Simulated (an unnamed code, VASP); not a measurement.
# Ta in VASP and in the unnamed code

```
Ta
1.0
    -1.65288    1.65288    1.65288
     1.65288   -1.65288    1.65288
     1.65288    1.65288   -1.65288
Ta
1
Direct
  0.00000 0.00000 0.00000
```

Alike in both runs: functional r2SCAN; k mesh 12 × 12 × 12; occupations fermi-dirac, width 0.1 eV; no spin polarisation.

The unnamed code relaxed the structure, and its values are those at the end. VASP's run is a single point on that final structure, the one shown.

|  | VASP | unnamed code |
| --- | --- | --- |
| version | VASP 6.6.1 | unnamed code |
| potentials or method | VASP PAW PBE potentials, release 64 (Ta_pv), cutoff 550 eV | plane waves, PAW |
| valence electrons in the cell | 11 | 13 |

VASP gave:

* pressure (GPa): 0.6

Q: Estimate the unnamed code's values.

A: Pressure (GPa): 0.0.

VASP's potentials were made for PBE, not for r2SCAN. VASP's potentials hold 11 valence electrons a cell and the unnamed code's 13, so a difference there can come from the potentials and not from the codes. The unnamed code's warnings: stress scf threshold loose.

Neither program's run includes spin-orbit coupling.

Time and hardware:

|  | VASP | unnamed code |
| --- | --- | --- |
| wall time | not given | 8.4 s |
| run on | 1 core | 1 thread |
| processor | Intel Xeon 8259CL | Arm Neoverse V1 |
| launch command | `mpirun -np 1 vasp_std > vasp.out` | not recorded |

Each run was timed once on a host shared with other jobs, which can slow it. The unnamed code's time covers its whole relaxation, of 4 steps. The unnamed code was a development build.
